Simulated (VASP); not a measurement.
Set up this calculation in VASP 6.6.1, as the native input.

```
Task                   : single point
Functional             : PBE
Dispersion             : D3(BJ)
Potentials or basis    : VASP PAW PBE potentials, release 64 (P, C)
Cutoff                 : 600 eV
k mesh                 : 6 × 6 × 6
Occupations            : gaussian, width 0.1 eV
Spin                   : no spin polarisation
Dipole correction      : no
Further INCAR settings : ALGO = Normal; EDIFF = 1e-06; NBANDS = 14
```

The structure of PC2 lies in POSCAR:

```
PC2
1.0
    2.8574575390      0.0000000000      0.0000000000
   -1.4287287695      2.4746308190      0.0000000000
    0.0000000000      0.0000000000      3.4167352446
P C
1 2
Direct
    0.0000000000      0.0000000000      0.0000000000
    0.3333333333      0.6666666667      0.7054265606
    0.6666666667      0.3333333333      0.2945734394
```

The cell was generated, and may not be a known phase.

The input as run:

INCAR

```
SYSTEM = PC2
PREC     = Accurate       ! precision mode
ENCUT    = 600            ! plane-wave cutoff, eV
EDIFF    = 1E-6           ! SCF threshold, eV
ISMEAR   = 0              ! smearing method
SIGMA    = 0.1            ! smearing width, eV
LREAL    = .False.        ! projectors in reciprocal space
LASPH    = .True.         ! aspherical terms in the spheres
NELM     = 120            ! most SCF steps
ALGO     = Normal         ! electronic algorithm
ISIF     = 2              ! what is computed and relaxed
LWAVE    = .False.        ! write WAVECAR
LCHARG   = .False.        ! write CHGCAR
GGA      = PE             ! functional
IVDW     = 12             ! dispersion correction
NBANDS   = 14             ! bands
GGA_COMPAT= .False.
```

KPOINTS

```
Automatic mesh
0
Gamma
  6 6 6
  0 0 0
```

Potentials or basis: VASP PAW PBE potentials, release 64 (P, C).

The run is started by

```bash
$ cat potpaw_PBE.64/P/POTCAR potpaw_PBE.64/C/POTCAR > POTCAR
$ mpirun -np 1 vasp_std > vasp.out
```

Results of the run:

```json
{
 "Pressure": "-0.8 GPa",
 "Band gap on the k mesh": "zero (an odd number of electrons rules out a gap without spin polarisation)",
 "Dispersion energy per atom": "-0.306 eV"
}
```

Caveat: the k points lie up to 0.42 Å⁻¹ apart, too coarse for converged energies and pressures of a metal; an odd number of electrons without spin polarisation forces a metal; a magnetic or distorted state may lie lower.

Run time: 8.6 s on 1 thread of Intel(R) Xeon(R) Processor (Emerald Rapids), with other jobs on the host, peak memory 0.15 GiB.
